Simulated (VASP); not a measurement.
# CoSi3 (Cmmm) in VASP: single point with PBE

Aim: the single point of CoSi3 with PBE.

Program: VASP 6.6.1. These are calculated values, not measurements. Logs are shortened: lines on timing, memory, paths and dates and some standing lists are left out, and cuts for length are marked.

## (1) The cell of the first run

Symmetry: Cmmm, No. 65, orthorhombic system. The conventional cell has a = 3.992 Å, b = 10.567 Å, c = 2.578 Å, α = 90.00°, β = 90.00°, γ = 90.00°. Within 3.1 Å of Co (site symmetry mmm) lie 8 Si at 2.38 Å and 2 Co at 2.58 Å. Within 3.1 Å of Si (site symmetry mmm) lie 4 Co at 2.38 Å and 6 Si at 2.58 to 2.82 Å. Within 3.1 Å of Si (site symmetry m2m) lie 6 Si at 2.38 to 2.82 Å and 2 Co at 2.38 Å.

## (2) Single point, PBE

The input, INCAR:

```
SYSTEM = CoSi3
ALGO = Normal
EDIFF = 1E-6
ENCUT = 600
GGA = PE
GGA_COMPAT = .FALSE.
ISIF = 2
ISMEAR = 0
LASPH = .TRUE.
LCHARG = .FALSE.
LREAL = .FALSE.
LWAVE = .FALSE.
NBANDS = 18
NELM = 120
PREC = Accurate
SIGMA = 0.1
```

The input, KPOINTS:

```
k-points
0
G
  6 6 6
  0 0 0
```

The input, POSCAR:

```
CoSi3
1.0
    1.9959957781     -5.2832590183      0.0000000000
    1.9959957781      5.2832590183      0.0000000000
    0.0000000000      0.0000000000      2.5782278028
Co Si
1 3
Direct
    0.0000000000      0.0000000000      0.0000000000
    0.5000000000      0.5000000000      0.5000000000
    0.1890214195      0.8109785805      0.5000000000
    0.8109785805      0.1890214195      0.5000000000
```

Potentials or basis: VASP PAW PBE potentials, release 64 (Co, Si).

Started as:

```bash
cat potpaw_PBE.64/Co/POTCAR potpaw_PBE.64/Si/POTCAR > POTCAR
mpirun -np 1 vasp_std > vasp.out
```

OUTCAR:

```text
SYSTEM = CoSi3
   EDIFF = 1E-6
   ENCUT = 600
   GGA = PE
   ISIF = 2
   ISMEAR = 0
   LASPH = .TRUE.
   LREAL = .FALSE.
   NELM = 120
   PREC = Accurate

 ion  position               nearest neighbor table
   1  0.000  0.000  0.000-   2 2.38   2 2.38   2 2.38   2 2.38   3 2.38   4 2.38   4 2.38   3 2.38

   2  0.500  0.500  0.500-   1 2.38   1 2.38   1 2.38   1 2.38   3 2.82   4 2.82   3 2.82   4 2.82

   3  0.189  0.811  0.500-   4 2.38   4 2.38   1 2.38   1 2.38   2 2.82   2 2.82
   4  0.811  0.189  0.500-   3 2.38   3 2.38   1 2.38   1 2.38   2 2.82   2 2.82

  LATTYP: Found a base centered orthorhombic cell.
 ALAT       =     3.9919915562
 B/A-ratio  =     2.6469289546
 C/A-ratio  =     0.6458500141

  Lattice vectors:

 A1 = (   1.9959957781,  -5.2832590183,   0.0000000000)
 A2 = (   1.9959957781,   5.2832590183,   0.0000000000)
 A3 = (   0.0000000000,   0.0000000000,   2.5782278028)

Analysis of symmetry for initial positions (statically):
=====================================================================
 Subroutine PRICEL returns:
 Original cell was already a primitive cell.

 Routine SETGRP: Setting up the symmetry group for a
 base centered orthorhombic supercell.

 Subroutine GETGRP returns: Found  8 space group operations
 (whereof  8 operations were pure point group operations)
 out of a pool of  8 trial point group operations.

The static configuration has the point symmetry D_2h.

Analysis of symmetry for dynamics (positions and initial velocities):
=====================================================================
 Subroutine PRICEL returns:
 Original cell was already a primitive cell.

 Routine SETGRP: Setting up the symmetry group for a
 base centered orthorhombic supercell.

 Subroutine GETGRP returns: Found  8 space group operations
 (whereof  8 operations were pure point group operations)
 out of a pool of  8 trial point group operations.

The dynamic configuration has the point symmetry D_2h.

 Subroutine INISYM returns: Found  8 space group operations
 (whereof  8 operations are pure point group operations),
 and found     1 'primitive' translations

----------------------------------------------------------------------------------------

                                     Primitive cell

  volume of cell :      54.3767

  direct lattice vectors                    reciprocal lattice vectors
     1.995995778 -5.283259018  0.000000000     0.250501532 -0.094638555  0.000000000
     1.995995778  5.283259018  0.000000000     0.250501532  0.094638555  0.000000000
     0.000000000  0.000000000  2.578227803     0.000000000  0.000000000  0.387863322

  length of vectors
     5.647727419  5.647727419  2.578227803     0.267782512  0.267782512  0.387863322

  position of ions in fractional coordinates (direct lattice)
     0.000000000  0.000000000  0.000000000
     0.500000000  0.500000000  0.500000000
     0.189021420  0.810978580  0.500000000
     0.810978580  0.189021420  0.500000000

  ion indices of the primitive-cell ions
   primitive index   ion index
                 1           1
                 2           2
                 3           3
                 4           4

----------------------------------------------------------------------------------------

 KPOINTS: k-points

Automatic generation of k-mesh.
 Grid dimensions read from file:
 generate k-points for:    6    6    6

 Generating k-lattice:

  Cartesian coordinates                     Fractional coordinates (reciprocal lattice)
     0.041750255 -0.015773093  0.000000000     0.166666667  0.000000000  0.000000000
     0.041750255  0.015773093  0.000000000     0.000000000  0.166666667  0.000000000
     0.000000000  0.000000000  0.064643887     0.000000000  0.000000000  0.166666667

  Length of vectors
     0.044630419  0.044630419  0.064643887

  Shift w.r.t. Gamma in fractional coordinates (k-lattice)
     0.000000000  0.000000000  0.000000000

 Subroutine IBZKPT returns following result:
 ===========================================

 Found     52 irreducible k-points:

 Following reciprocal coordinates:
            Coordinates               Weight
  0.000000  0.000000  0.000000      1.000000
  0.166667  0.000000  0.000000      4.000000
  0.333333 -0.000000  0.000000      4.000000
  0.500000  0.000000  0.000000      2.000000
  0.166667  0.166667  0.000000      2.000000
  0.333333  0.166667  0.000000      4.000000
[... 16 lines left out ...]
  0.333333  0.333333  0.166667      4.000000
  0.500000  0.333333  0.166667      8.000000
 [... further k-points ...]
   k-points           NKPTS =     52   k-points in BZ     NKDIM =     52   number of bands    NBANDS=     18
   number of dos      NEDOS =    301   number of ions     NIONS =      4
   total plane-waves  NPLWV =  55296
   dimension x,y,z NGX =    48 NGY =   48 NGZ =   24
   dimension x,y,z NGXF=    96 NGYF=   96 NGZF=   48
   ions per type =               1   3
   NGX,Y,Z   is equivalent  to a cutoff of  14.13, 14.13, 15.48 a.u.
   NGXF,Y,Z  is equivalent  to a cutoff of  28.26, 28.26, 30.95 a.u.
 SYSTEM =  CoSi3
   PREC   = accura    normal or accurate (medium, high low for compatibility)
   ISTART =      0    job   : 0-new  1-cont  2-samecut
   ICHARG =      2    charge: 1-file 2-atom 10-const
   ISPIN  =      1    spin polarized calculation?
   LNONCOLLINEAR =      F non collinear calculations
   LSORBIT =      F    spin-orbit coupling
   LASPH  =      T    aspherical Exc in radial PAW
   ENCUT  =  600.0 eV  44.10 Ry    6.64 a.u.  11.28 11.28  5.15*2*pi/ulx,y,z
   NELM   =    120;   NELMIN=  2; NELMDL= -5     # of ELM steps
   EDIFF  = 0.1E-05   stopping-criterion for ELM
   LREAL  =      F    real-space projection
[... 7 lines left out ...]
   TEBEG  =    0.0;   TEEND  =   0.0 temperature during run
   PSTRESS=    0.0 pullay stress
   NELECT =      21.0000    total number of electrons
   NUPDOWN=      -1.0000    fix difference up-down
   EMIN   =  10.00;   EMAX   =-10.00  energy-range for DOS
   EFERMI =   0.00;   METHOD = LEGACY
   ISMEAR =     0;   SIGMA  =   0.10  broadening in eV -4-tet -1-fermi 0-gaus
   EFERMI_NEDOS =   21; number of points for ismear=-14 and -15
   IALGO  =     38    algorithm
   IMIX   =      4    mixing-type and parameters
     AMIX     =   0.40;   BMIX     =  1.00
     AMIX_MAG =   1.60;   BMIX_MAG =  1.00
  volume/ion in A,a.u.               =      13.59        91.74
  Fermi-wavevector in a.u.,A,eV,Ry     =   1.192185  2.252903 19.338030  1.421305
  Thomas-Fermi vector in A             =   2.328229
   LORBIT       =      0    0 simple, 1 ext, 2 COOP (PROOUT), +10 PAW based schemes
   GGA     = PE    functional components
   LHFCALC =     F    Hartree Fock is set to
   AEXX    =    0.0000 exact exchange contribution
   IVDW    =     0    specifies the selected vdW correction
   LEPSILON=     F    determine dielectric tensor
   LRPA    =     F    only Hartree local field effects (RPA)
 non-spin polarized calculation
 Gauss-broadening in eV      SIGMA  =   0.10
  energy-cutoff  :      600.00
  volume of cell :       54.38
 maximum number of plane-waves:      1840
 NGX is ok and might be reduce to    48

 number of electron      21.0000001 magnetization

 Free energy of the ion-electron system (eV)
  ---------------------------------------------------
  ext. energy  EPLUGINS =         0.00000000
  ---------------------------------------------------
  free energy    TOTEN  =       -23.86531157 eV

  energy without entropy =      -23.85336302  energy(sigma->0) =      -23.85933730

 E-fermi :  10.2500     XC(G=0): -11.4785

 val. band max:       10.2456098526   @ k =   0.3333   0.3333   0.0000
 cond. band min:      10.2546312183   @ k =   0.3333  -0.0000   0.5000
 fundamental gap:      0.0090213656
 Fermi energy:        10.2499788394

 k-point     1 :       0.0000    0.0000    0.0000
  band No.  band energies     occupation
      1      -3.5696      2.00000
      2       0.5966      2.00000
      3       1.8338      2.00000
      4       5.3581      2.00000
      5       5.5080      2.00000
      6       6.4390      2.00000
[... 10 lines left out ...]
     17      17.4122      0.00000
     18      17.9413      0.00000

 k-point     2 :       0.1667    0.0000    0.0000
  band No.  band energies     occupation
      1      -3.2819      2.00000
      2       0.4864      2.00000
      3       2.0260      2.00000
      4       4.0363      2.00000
      5       4.3582      2.00000
      6       6.9516      2.00000
[... 10 lines left out ...]
     17      18.3059      0.00000
     18      19.4653      0.00000

 k-point     3 :       0.3333   -0.0000    0.0000
  band No.  band energies     occupation
      1      -2.4294      2.00000
      2       0.4528      2.00000
      3       0.7797      2.00000
      4       3.0729      2.00000
      5       4.3606      2.00000
      6       7.1952      2.00000
[... 10 lines left out ...]
     17      19.2242      0.00000
     18      20.0373      0.00000

 k-point     4 :       0.5000    0.0000    0.0000
  band No.  band energies     occupation
      1      -1.0818      2.00000
      2      -1.0231      2.00000
      3       0.6009      2.00000
      4       2.5062      2.00000
      5       5.4858      2.00000
      6       6.4746      2.00000
[... 10 lines left out ...]
     17      18.6808      0.00000
     18      19.1659      0.00000

 k-point     5 :       0.1667    0.1667    0.0000
  band No.  band energies     occupation
      1      -2.5685      2.00000
      2       0.8255      2.00000
      3       1.1540      2.00000
      4       2.9409      2.00000
      5       3.3965      2.00000
      6       7.1931      2.00000
[... 10 lines left out ...]
     17      19.3767      0.00000
     18      19.4071      0.00000

 k-point     6 :       0.3333    0.1667    0.0000
  band No.  band energies     occupation
      1      -1.3173      2.00000
      2      -0.5435      2.00000
      3       0.1439      2.00000
      4       3.1387      2.00000
      5       4.5733      2.00000
      6       6.7990      2.00000
[... 10 lines left out ...]
     17      19.0253      0.00000
     18      19.3989      0.00000

 k-point     7 :       0.5000    0.1667    0.0000
  band No.  band energies     occupation
      1      -2.0167      2.00000
      2      -0.4535      2.00000
      3       0.3996      2.00000
      4       3.9620      2.00000
      5       5.5475      2.00000
      6       6.5725      2.00000
[... 10 lines left out ...]
     17      18.5385      0.00000
     18      19.4206      0.00000

 k-point     8 :      -0.3333    0.1667    0.0000
  band No.  band energies     occupation
      1      -2.9995      2.00000
      2      -0.5950      2.00000
      3       2.2464      2.00000
      4       4.6776      2.00000
      5       5.1547      2.00000
      6       6.8671      2.00000
[... 10 lines left out ...]
     17      17.8551      0.00000
     18      19.1832      0.00000
[... 229 lines left out ...]
     17      17.9987      0.00000
     18      18.6119      0.00000

 k-point    20 :       0.5000    0.1667    0.1667
  band No.  band energies     occupation
      1      -1.4334      2.00000
      2       0.1015      2.00000
      3       0.9510      2.00000
      4       4.4721      2.00000
      5       5.9115      2.00000
      6       6.7100      2.00000
[... 10 lines left out ...]
     17      17.2094      0.00000
     18      17.8241      0.00000

 k-point    21 :      -0.3333    0.1667    0.1667
  band No.  band energies     occupation
      1      -2.4028      2.00000
      2      -0.0278      2.00000
      3       2.7424      2.00000
      4       5.0738      2.00000
      5       5.5762      2.00000
      6       6.7996      2.00000
[... 10 lines left out ...]
     17      16.6366      0.00000
     18      17.8266      0.00000

 k-point    22 :      -0.1667    0.1667    0.1667
  band No.  band energies     occupation
      1      -2.8252      2.00000
      2       0.3209      2.00000
      3       3.0617      2.00000
      4       5.6410      2.00000
      5       5.9066      2.00000
      6       6.5719      2.00000
[... 10 lines left out ...]
     17      16.2035      0.00000
     18      18.0257      0.00000

 k-point    23 :       0.3333    0.3333    0.1667
  band No.  band energies     occupation
      1      -0.8372      2.00000
      2      -0.7011      2.00000
      3       0.8309      2.00000
      4       5.4188      2.00000
      5       5.7426      2.00000
      6       6.5641      2.00000
[... 10 lines left out ...]
     17      17.9193      0.00000
     18      18.2286      0.00000

 k-point    24 :       0.5000    0.3333    0.1667
  band No.  band energies     occupation
      1      -1.8550      2.00000
      2      -1.0409      2.00000
      3       2.6842      2.00000
      4       5.8063      2.00000
      5       6.3759      2.00000
      6       6.9217      2.00000
[... 10 lines left out ...]
     17      15.7641      0.00000
     18      17.6549      0.00000

 [... further k-points ...]

------------------------ aborting loop because EDIFF is reached ----------------------------------------

  FORCE on cell =-STRESS in cart. coord.  units (eV):
  Direction    XX          YY          ZZ          XY          YZ          ZX
  --------------------------------------------------------------------------------------
  -------------------------------------------------------------------------------------
  Total       -0.2958657      0.1392445     -0.4335356      0.0000000      0.0000000      0.0000000
  in kB       -8.7175103      4.1027564    -12.7738702      0.0000000      0.0000000      0.0000000
  external PRESSURE =      -5.7962080 kB  Pullay stress =       0.0000000 kB

 VOLUME and BASIS-vectors are now :
 -----------------------------------------------------------------------------
  energy-cutoff  :      600.00
  volume of cell :       54.38
      direct lattice vectors                 reciprocal lattice vectors
     1.995995778 -5.283259018  0.000000000     0.250501532 -0.094638555  0.000000000
     1.995995778  5.283259018  0.000000000     0.250501532  0.094638555  0.000000000
     0.000000000  0.000000000  2.578227803     0.000000000  0.000000000  0.387863322

 POSITION                                       TOTAL-FORCE (eV/Angst)
 -----------------------------------------------------------------------------------
      0.00000      0.00000      0.00000         0.000000      0.000000      0.000000
      1.99600      0.00000      1.28911        -0.000000      0.000000      0.000000
      1.99600      3.28596      1.28911        -0.000000      0.073392      0.000000
      1.99600     -3.28596      1.28911        -0.000000     -0.073392      0.000000
 -----------------------------------------------------------------------------------
    total drift:                               -0.000000      0.000000     -0.000000

  FREE ENERGIE OF THE ION-ELECTRON SYSTEM (eV)
  ---------------------------------------------------
  free  energy   TOTEN  =       -23.8653115690 eV

  energy  without entropy=      -23.8533630234  energy(sigma->0) =      -23.85933730
```

Run time: 65 s. Hardware: 1 thread of Intel Xeon 8481C, shared host; peak memory 0.25 GiB.

Results:

* Free energy: -23.8653 eV
* Pressure: -0.6 GPa
* Largest force: 0.073 eV/Å
* Band gap on the k mesh: zero (an odd number of electrons rules out a gap without spin polarisation)

Forces on the atoms (eV/Å):
```
Co   0.000  0.000  0.000
Si   0.000  0.000  0.000
Si   0.000  0.073  0.000
Si   0.000 -0.073  0.000
```

Levels at points of the mesh, in eV from the Fermi level:
| k point | band 9 | band 10 | band 11 | band 12 | band 13 | band 14 |
| --- | --- | --- | --- | --- | --- | --- |
| (0.00, 0.00, 0.00) | -1.63 | -1.61 | -1.57 | 0.89 | 4.86 | 5.78 |
| (0.50, 0.00, 0.00) | -1.68 | -1.61 | 0.12 | 3.96 | 4.31 | 7.00 |
| (0.50, 0.50, 0.00) | -1.57 | -1.21 | -1.21 | 0.59 | 1.21 | 2.85 |
| (0.00, 0.00, 0.50) | -1.10 | -0.98 | -0.06 | 0.38 | 1.67 | 2.85 |
| (0.50, 0.00, 0.50) | -2.55 | -2.39 | -0.62 | 0.02 | 0.92 | 1.84 |
| (0.50, 0.50, 0.50) | -0.49 | 0.12 | 0.30 | 1.57 | 2.45 | 2.67 |

Caveat: the k points lie up to 0.41 Å⁻¹ apart, too coarse for converged energies and pressures of a metal; an odd number of electrons without spin polarisation forces a metal; a magnetic or distorted state may lie lower. Spin polarisation is off, so any magnetic state and its effect on volume and gap are missing.
